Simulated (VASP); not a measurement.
ZrO2, 12 atoms in the cell. The structure is monoclinic, space group P2_1/c (No. 14). Conventional cell: a = 5.149 Å, b = 5.202 Å, c = 5.323 Å, α = 90.00°, β = 99.16°, γ = 90.00°. Zr (site symmetry 1) has 7 O at 2.05 to 2.27 Å within 2.7 Å. Within 3.0 Å of O (site symmetry 1) lie 3 Zr at 2.05 to 2.16 Å and 9 O at 2.55 to 3.00 Å. O (site symmetry 1) has 4 Zr at 2.15 to 2.27 Å and 5 O at 2.55 to 2.72 Å within 2.8 Å. 

- Program: VASP 6.6.1
- Task: single point
- Functional: LDA
- Potentials or basis: VASP PAW LDA potentials, release 64 (Zr_sv, O)
- Cutoff: 600 eV
- k mesh: 4 × 4 × 4
- Occupations: fermi-dirac, width 0.05 eV
- Spin: no spin polarisation
- Hubbard terms: Zr d U = 4.0 eV
- Dipole correction: no
- Further INCAR settings: ALGO = Normal; EDIFF = 1e-06; NBANDS = 60

Potentials or basis: VASP PAW LDA potentials, release 64 (Zr_sv, O).

Run with:

```sh
$ cat potpaw_LDA.64/Zr_sv/POTCAR potpaw_LDA.64/O/POTCAR > POTCAR
$ mpirun -np 1 vasp_std > vasp.out
```

Hardware: 1 thread of Intel Xeon 8259CL, with other jobs on the host.

Question: Estimate the wall time of this run.

Answer: It took 11 min on 1 thread of Intel Xeon 8259CL, on a shared host, peak memory 0.37 GiB. Counts: scf iterations 15, k points 30.
